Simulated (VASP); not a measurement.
Crystal: AlNi.

```xyz
2
Lattice="1.9387 -1.9532 0.0000 1.9387 1.9532 0.0000 0.0000 0.0000 3.0994" Properties=species:S:1:pos:R:3 pbc="T T T"
Ni    1.9387    0.0000    1.5497
Al    0.0000    0.0000    0.0000
```

- Program: VASP 6.6.1
- Task: relaxation of cell and atoms
- Functional: PBEsol
- Potentials or basis: VASP PAW PBE potentials, release 64 (Ni, Al)
- Cutoff: 600 eV
- k mesh: 10 × 10 × 9
- Occupations: fermi-dirac, width 0.05 eV
- Spin: collinear spin, ferromagnetic start
- Starting moments: [1.0, 0.0] μB

At the start: pressure 0.8 GPa; volume 11.74 Å³/atom.

Q: How do energy, volume and symmetry change on relaxing?

A: Over 8 steps the energy falls by 21.8 meV/atom and the volume is 11.73 Å³/atom (-0.1 %); space group P4/mmm (No. 123, to 0.1 Å) before, Pm-3m (No. 221, to 0.1 Å); moment 0.00 μB per cell.

Step by step:
```
step  energy change (eV)  largest force (eV/Å)  pressure (GPa)  volume (Å³)
   1              0.0000                0.0000            0.78        23.47
   2             -0.0167                0.0000           -0.98        23.66
   3             -0.0316                0.0000           -3.73        24.03
   4             -0.0408                0.0000           -1.41        23.68
   5             -0.0426                0.0000           -0.20        23.50
   6             -0.0427                0.0000            0.12        23.44
   7             -0.0433                0.0000            0.08        23.45
   8             -0.0435                0.0000            0.01        23.46
```

Final structure:
```
Ni Al
1.0
     2.02225   -2.02237    0.00000
     2.02225    2.02237    0.00000
     0.00000    0.00000    2.86768
Ni Al
1 1
Cartesian
  2.0223 0.0000 1.4338
  0.0000 0.0000 0.0000
```

Caveat: the moments typed at the start vanished in this run; the PAW data sets were made with another functional, which shifts forces and pressure a little.

Timing: the PBEsol cell relaxation behind this (2 atoms in its input) needed 3.1 min (wall time) on one MPI rank of AMD EPYC 9R45 (Zen 5). The command was `mpirun -np 1 vasp_std > vasp.out`. The host was shared with other jobs.
